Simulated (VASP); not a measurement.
# CuH3 (P4/mmm) in VASP: further runs

CuH3 is run at these levels: PBE; tasks: relaxation of cell and atoms, single point.

All numbers are computed with VASP 6.6.1; they aren't measurements. Logs are shortened: lines on timing, memory, paths and dates and some standing lists are left out, and cuts for length are marked.

**1. The cell of the first run**

It takes space group P4/mmm (No. 123, tetragonal). The conventional cell has a = 2.799 Å, b = 2.799 Å, c = 2.721 Å, α = 90.00°, β = 90.00°, γ = 90.00°. Cu (site symmetry 4/mmm) has 12 H at 1.95 to 1.98 Å within 2.6 Å. H (site symmetry mmm) has 4 Cu at 1.95 Å and 8 H at 1.95 to 1.98 Å within 2.6 Å. H (site symmetry 4/mmm) has 8 H at 1.95 Å and 4 Cu at 1.98 Å within 2.6 Å.

**2. Relaxation of cell and atoms, PBE**

Input file INCAR:

```
ALGO = Normal
EDIFF = 1E-7
EDIFFG = -0.01
ENCUT = 600
GGA = PE
IBRION = 2
ISIF = 3
ISMEAR = 0
LASPH = True
LCHARG = False
LREAL = False
LWAVE = False
NELM = 80
NSW = 100
PREC = Accurate
SIGMA = 0.1
```

Input file KPOINTS:

```
k-points
0
Gamma
  16 16 16
```

Input file POSCAR:

```
CuH3
1.0
    2.7993925052      0.0000000000      0.0000000000
    0.0000000000      2.7993925052      0.0000000000
    0.0000000000      0.0000000000      2.7214156097
Cu H
1 3
Direct
    0.0000000000      0.0000000000      0.0000000000
    0.0000000000      0.5000000000      0.5000000000
    0.5000000000      0.0000000000      0.5000000000
    0.5000000000      0.5000000000      0.0000000000
```

Potentials or basis: VASP PAW PBE potentials, release 64 (Cu, H).

Command:

```sh
$ cat potpaw_PBE.64/Cu/POTCAR potpaw_PBE.64/H/POTCAR > POTCAR
$ mpirun -np 1 vasp_std > vasp.out
```

OUTCAR:

```text
EDIFF = 1E-7
   EDIFFG = -0.01
   ENCUT = 600
   GGA = PE
   IBRION = 2
   ISIF = 3
   ISMEAR = 0
   LASPH = True
   LREAL = False
   NELM = 80
   NSW = 100
   PREC = Accurate

 ion  position               nearest neighbor table
   1  0.000  0.000  0.000-
   2  0.000  0.500  0.500-
   3  0.500  0.000  0.500-
   4  0.500  0.500  0.000-

  LATTYP: Found a simple tetragonal cell.
 ALAT       =     2.7993925052
 C/A-ratio  =     0.9721450653

  Lattice vectors:

 A1 = (   2.7993925052,   0.0000000000,   0.0000000000)
 A2 = (   0.0000000000,   2.7993925052,   0.0000000000)
 A3 = (   0.0000000000,   0.0000000000,   2.7214156097)

Analysis of symmetry for initial positions (statically):
=====================================================================
 Subroutine PRICEL returns:
 Original cell was already a primitive cell.

 Routine SETGRP: Setting up the symmetry group for a
 simple tetragonal supercell.

 Subroutine GETGRP returns: Found 16 space group operations
 (whereof 16 operations were pure point group operations)
 out of a pool of 16 trial point group operations.

The static configuration has the point symmetry D_4h.

Analysis of symmetry for dynamics (positions and initial velocities):
=====================================================================
 Subroutine PRICEL returns:
 Original cell was already a primitive cell.

 Routine SETGRP: Setting up the symmetry group for a
 simple tetragonal supercell.

 Subroutine GETGRP returns: Found 16 space group operations
 (whereof 16 operations were pure point group operations)
 out of a pool of 16 trial point group operations.

The dynamic configuration has the point symmetry D_4h.

 Subroutine INISYM returns: Found 16 space group operations
 (whereof 16 operations are pure point group operations),
 and found     1 'primitive' translations

----------------------------------------------------------------------------------------

                                     Primitive cell

  volume of cell :      21.3266

  direct lattice vectors                    reciprocal lattice vectors
     2.799392505  0.000000000  0.000000000     0.357220361  0.000000000  0.000000000
     0.000000000  2.799392505  0.000000000     0.000000000  0.357220361  0.000000000
     0.000000000  0.000000000  2.721415610     0.000000000  0.000000000  0.367455818

  length of vectors
     2.799392505  2.799392505  2.721415610     0.357220361  0.357220361  0.367455818

  position of ions in fractional coordinates (direct lattice)
     0.000000000  0.000000000  0.000000000
     0.000000000  0.500000000  0.500000000
     0.500000000  0.000000000  0.500000000
     0.500000000  0.500000000  0.000000000

  ion indices of the primitive-cell ions
   primitive index   ion index
                 1           1
                 2           2
                 3           3
                 4           4

----------------------------------------------------------------------------------------

 KPOINTS: k-points

Automatic generation of k-mesh.
 Grid dimensions read from file:
 generate k-points for:   16   16   16

 Generating k-lattice:

  Cartesian coordinates                     Fractional coordinates (reciprocal lattice)
     0.022326273  0.000000000  0.000000000     0.062500000  0.000000000  0.000000000
     0.000000000  0.022326273  0.000000000     0.000000000  0.062500000  0.000000000
     0.000000000  0.000000000  0.022965989     0.000000000  0.000000000  0.062500000

  Length of vectors
     0.022326273  0.022326273  0.022965989

  Shift w.r.t. Gamma in fractional coordinates (k-lattice)
     0.000000000  0.000000000  0.000000000

 Subroutine IBZKPT returns following result:
 ===========================================

 Found    405 irreducible k-points:

 Following reciprocal coordinates:
            Coordinates               Weight
  0.000000  0.000000  0.000000      1.000000
  0.062500  0.000000  0.000000      4.000000
  0.125000  0.000000  0.000000      4.000000
  0.187500  0.000000  0.000000      4.000000
  0.250000  0.000000  0.000000      4.000000
  0.312500  0.000000  0.000000      4.000000
[... 16 lines left out ...]
  0.437500  0.125000  0.000000      8.000000
  0.500000  0.125000  0.000000      4.000000
 [... further k-points ...]
   k-points           NKPTS =    405   k-points in BZ     NKDIM =    405   number of bands    NBANDS=     11
   number of dos      NEDOS =    301   number of ions     NIONS =      4
   total plane-waves  NPLWV =  13824
   dimension x,y,z NGX =    24 NGY =   24 NGZ =   24
   dimension x,y,z NGXF=    48 NGYF=   48 NGZF=   48
   ions per type =               1   3
   NGX,Y,Z   is equivalent  to a cutoff of  14.25, 14.25, 14.66 a.u.
   NGXF,Y,Z  is equivalent  to a cutoff of  28.51, 28.51, 29.32 a.u.
 SYSTEM =  unknown system
   PREC   = accura    normal or accurate (medium, high low for compatibility)
   ISTART =      0    job   : 0-new  1-cont  2-samecut
   ICHARG =      2    charge: 1-file 2-atom 10-const
   ISPIN  =      1    spin polarized calculation?
   LNONCOLLINEAR =      F non collinear calculations
   LSORBIT =      F    spin-orbit coupling
   LASPH  =      T    aspherical Exc in radial PAW
   ENCUT  =  600.0 eV  44.10 Ry    6.64 a.u.   5.59  5.59  5.44*2*pi/ulx,y,z
   NELM   =     80;   NELMIN=  2; NELMDL= -5     # of ELM steps
   EDIFF  = 0.1E-06   stopping-criterion for ELM
   LREAL  =      F    real-space projection
   EDIFFG = -.1E-01   stopping-criterion for IOM
   NSW    =    100    number of steps for IOM
   IBRION =      2    ionic relax: 0-MD 1-quasi-New 2-CG
   NFREE  =      1    steps in history (QN), initial steepest desc. (CG)
   ISIF   =      3    stress and relaxation
   ISYM   =      2    0-nonsym 1-usesym 2-fastsym
   POTIM  = 0.5000    time-step for ionic-motion
   TEBEG  =    0.0;   TEEND  =   0.0 temperature during run
   PSTRESS=    0.0 pullay stress
   NELECT =      14.0000    total number of electrons
   NUPDOWN=      -1.0000    fix difference up-down
   EMIN   =  10.00;   EMAX   =-10.00  energy-range for DOS
   EFERMI =   0.00;   METHOD = LEGACY
   ISMEAR =     0;   SIGMA  =   0.10  broadening in eV -4-tet -1-fermi 0-gaus
   EFERMI_NEDOS =   21; number of points for ismear=-14 and -15
   IALGO  =     38    algorithm
   IMIX   =      4    mixing-type and parameters
     AMIX     =   0.40;   BMIX     =  1.00
     AMIX_MAG =   1.60;   BMIX_MAG =  1.00
  volume/ion in A,a.u.               =       5.33        35.98
  Fermi-wavevector in a.u.,A,eV,Ry     =   1.422798  2.688699 27.543024  2.024355
  Thomas-Fermi vector in A             =   2.543464
   LORBIT       =      0    0 simple, 1 ext, 2 COOP (PROOUT), +10 PAW based schemes
   GGA     = PE    functional components
   LHFCALC =     F    Hartree Fock is set to
   AEXX    =    0.0000 exact exchange contribution
   IVDW    =     0    specifies the selected vdW correction
   LEPSILON=     F    determine dielectric tensor
   LRPA    =     F    only Hartree local field effects (RPA)
 conjugate gradient relaxation of ions
 non-spin polarized calculation
 Gauss-broadening in eV      SIGMA  =   0.10
  energy-cutoff  :      600.00
  volume of cell :       21.33
 maximum number of plane-waves:       731
 NGX is ok and might be reduce to    24

--------------------------------------- Ionic step        1  -------------------------------------------

 number of electron      14.0000009 magnetization

 Free energy of the ion-electron system (eV)
  ---------------------------------------------------
  ext. energy  EPLUGINS =         0.00000000
  ---------------------------------------------------
  free energy    TOTEN  =       -11.20169672 eV

  energy without entropy =      -11.19734351  energy(sigma->0) =      -11.19952012

------------------------ aborting loop because EDIFF is reached ----------------------------------------

  FORCE on cell =-STRESS in cart. coord.  units (eV):
  Direction    XX          YY          ZZ          XY          YZ          ZX
  --------------------------------------------------------------------------------------
  -------------------------------------------------------------------------------------
  Total       -0.0792301     -0.0792301      0.0727007      0.0000000      0.0000000     -0.0000000
  in kB       -5.9522108     -5.9522108      5.4616831      0.0000000      0.0000000     -0.0000000
  external PRESSURE =      -2.1475795 kB  Pullay stress =       0.0000000 kB
[... 175 lines left out ...]
  energy  without entropy=      -11.1976057758  energy(sigma->0) =      -11.19998550

--------------------------------------- Ionic step        6  -------------------------------------------

 number of electron      14.0000015 magnetization

 Free energy of the ion-electron system (eV)
  ---------------------------------------------------
  ext. energy  EPLUGINS =         0.00000000
  ---------------------------------------------------
  free energy    TOTEN  =       -11.20245633 eV

  energy without entropy =      -11.19750294  energy(sigma->0) =      -11.19997963

 E-fermi :   6.3130     XC(G=0): -11.8193

 val. band max:        6.3078061198   @ k =   0.1875   0.0000   0.0000
 cond. band min:       6.3178994197   @ k =   0.1875   0.0000   0.1250
 fundamental gap:      0.0100932999
 Fermi energy:         6.3129600835

 k-point     1 :       0.0000    0.0000    0.0000
  band No.  band energies     occupation
      1      -7.4257      2.00000
      2       0.4126      2.00000
      3       0.4464      2.00000
      4       2.3746      2.00000
      5       2.3762      2.00000
      6       2.3762      2.00000
      7       9.2217      0.00000
      8       9.3636      0.00000
      9      14.0768      0.00000
     10      14.0768      0.00000
     11      14.5131      0.00000
[... 309 lines left out ...]
 k-point    24 :       0.5000    0.1250    0.0000
  band No.  band energies     occupation
      1      -3.1001      2.00000
      2      -2.4282      2.00000
      3       1.2304      2.00000
      4       1.7748      2.00000
      5       1.9087      2.00000
      6       2.3502      2.00000
      7       3.2407      2.00000
      8       8.2902      0.00000
      9      14.0709      0.00000
     10      18.3122      0.00000
     11      19.2152      0.00000

 [... further k-points ...]

------------------------ aborting loop because EDIFF is reached ----------------------------------------

  FORCE on cell =-STRESS in cart. coord.  units (eV):
  Direction    XX          YY          ZZ          XY          YZ          ZX
  --------------------------------------------------------------------------------------
  -------------------------------------------------------------------------------------
  Total       -0.0215784     -0.0215784     -0.0159029      0.0000000     -0.0000000     -0.0000000
  in kB       -1.6215403     -1.6215403     -1.1950459      0.0000000     -0.0000000     -0.0000000
  external PRESSURE =      -1.4793755 kB  Pullay stress =       0.0000000 kB
[... 19 lines left out ...]
  FREE ENERGIE OF THE ION-ELECTRON SYSTEM (eV)
  ---------------------------------------------------
  free  energy   TOTEN  =       -11.2024563280 eV

  energy  without entropy=      -11.1975029406  energy(sigma->0) =      -11.19997963

 reached required accuracy - stopping structural energy minimisation
```

Run time: 1.9 min. Hardware: 1 thread of Intel Xeon 6975P-C (Granite Rapids), shared host; peak memory 0.25 GiB.

What came out:

```yaml
Free_energy: -11.2025 eV
Relaxed_volume: 5.33 Å³/atom
Relaxed_cell: a = 2.784 Å, b = 2.784 Å, c = 2.751 Å, α = 90.00°, β = 90.00°, γ = 90.00°
Space_group_after_relaxing_to_0.1_Å: Pm-3m (No. 221)
Energy_gained_by_relaxing: 0.2 meV/atom
Ionic_steps: 6
Pressure_after_relaxing: -0.1 GPa
Band_gap_on_the_k_mesh: zero (bands 7 and 8 overlap by 3.37 eV)
```

Step by step:
```
step  energy change (eV)  largest force (eV/Å)  pressure (GPa)  volume (Å³)
   1              0.0000                0.0000           -0.21        21.33
   2             -0.0002                0.0000           -0.06        21.30
   3             -0.0005                0.0000            0.36        21.24
   4             -0.0005                0.0000            0.49        21.22
   5             -0.0007                0.0000            0.30        21.25
   6             -0.0008                0.0000           -0.15        21.32
```

Final structure:
```xyz
4
Lattice="2.7837 0.0000 0.0000 0.0000 2.7837 0.0000 0.0000 0.0000 2.7514" Properties=species:S:1:pos:R:3 pbc="T T T"
Cu    0.0000    0.0000    0.0000
H     0.0000    1.3919    1.3757
H     1.3919    0.0000    1.3757
H     1.3919    1.3919    0.0000
```

(Continued in part 2 of 2.)

The gap in the log of VASP goes by the Fermi energy; the results here count the filled bands.